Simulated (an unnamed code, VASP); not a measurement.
## P in VASP and in the unnamed code

```
CELL_PARAMETERS angstrom
1.70905 0.98672 1.40461
-1.70905 0.98672 1.40461
0.00000 -1.97344 1.40461
ATOMIC_POSITIONS crystal
P 0.00000 0.00000 0.00000
```

Alike in both runs: functional PBEsol; k mesh 6 × 6 × 6; occupations gaussian, width 0.1 eV; no spin polarisation.

The unnamed code relaxed the structure, and its values are those at the end. VASP's run is a single point on that final structure, the one shown.

```csv
,VASP,unnamed code
version,VASP 6.6.1,unnamed code
potentials or method,"VASP PAW PBE potentials, release 64 (P), cutoff 500 eV","scalar-relativistic, plane waves, PAW"
valence electrons in the cell,5,5
```

The unnamed code gave:

| Item | Value |
| --- | --- |
| gap on the k mesh at the Fermi level (eV) | none |
| pressure (GPa) | -0.1 |

**Question.** Estimate VASP's values.

**Answer.** gap on the k mesh at the Fermi level (eV): none; pressure (GPa): 0.0.

VASP's potentials were made for PBE, not for PBEsol. A gap of «none» marks a metal or a gap that the smearing closes. The functional is the same, so the differences come from potentials, cutoffs and numerics.

The k mesh is coarse, so the values compare programs but aren't converged.
